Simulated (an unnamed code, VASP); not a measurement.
**Two plane-wave programs on O**

```xyz
16
Lattice="7.8773 0.0000 0.0000 0.0000 7.8773 0.0000 0.0000 0.0000 7.8773" Properties=species:S:1:pos:R:3 pbc="T T T"
O     1.0385    5.0063    8.1402
O     1.0910    5.0590    6.9242
O     3.0116    2.3549    2.1858
O     3.2479    2.5048    0.9961
O     0.3084    1.9692    5.9576
O     1.2209    1.3271    5.4698
O     0.0855    6.5032    4.0703
O    -0.0926    7.1609    3.0569
O     6.4751    0.9339    8.2855
O     6.3019   -0.1185    7.6876
O     3.1718    7.2671    7.6570
O     3.4522    7.4831    6.4903
O     5.1020    1.4577    4.8114
O     5.7017    1.6067    3.7612
O     3.1847    4.9090    4.3776
O     3.0050    5.3523    3.2535
```

Alike in both runs: functional PBE; dispersion D3(BJ); k mesh 1 × 1 × 1; occupations fermi-dirac, width 0.02 eV; collinear spin.

The unnamed code relaxed the structure, and its values are those at the end. VASP's run is a single point on that final structure, the one shown.

|  | VASP | unnamed code |
| --- | --- | --- |
| version | VASP 6.6.1 | unnamed code |
| potentials or method | VASP PAW PBE potentials, release 64 (O_h) | scalar-relativistic, plane waves, PAW |
| plane-wave cutoff (eV) | 1000 | 420 |
| valence electrons in the cell | 96 | 96 |

|  | VASP | unnamed code | unnamed code less VASP |
| --- | --- | --- | --- |
| rms of the force components (eV/Å) | 0.095 | 0.115 | +0.0193 |
| net moment per atom (μB) | 1.00 | 1.00 | 0.000 |
| size of the moment on the site where the two differ most (μB) | 0.62 | 0.56 | -0.064 |

Site moments also hang on the region over which each program counts them.

How long it took:

|  | unnamed code | VASP |
| --- | --- | --- |
| wall time | 27 s | not given |
| run on | 1 thread | 1 core |
| processor | Arm Neoverse V1 | Intel Xeon Platinum 8259CL (Skylake/Cascade Lake) |
| launch command | `dft run input.yaml --threads 1 --pin off --max-ram 3072MiB --backend cpu --events-out ev --progress --plain --runs-dir out` | `mpirun -np 1 vasp_gam > vasp.out` |

Each time is that of a single run on a shared host, so it is rough. The unnamed code's time covers its whole relaxation, of 5 steps. The unnamed code was a development build. These times show the scale of the cost.
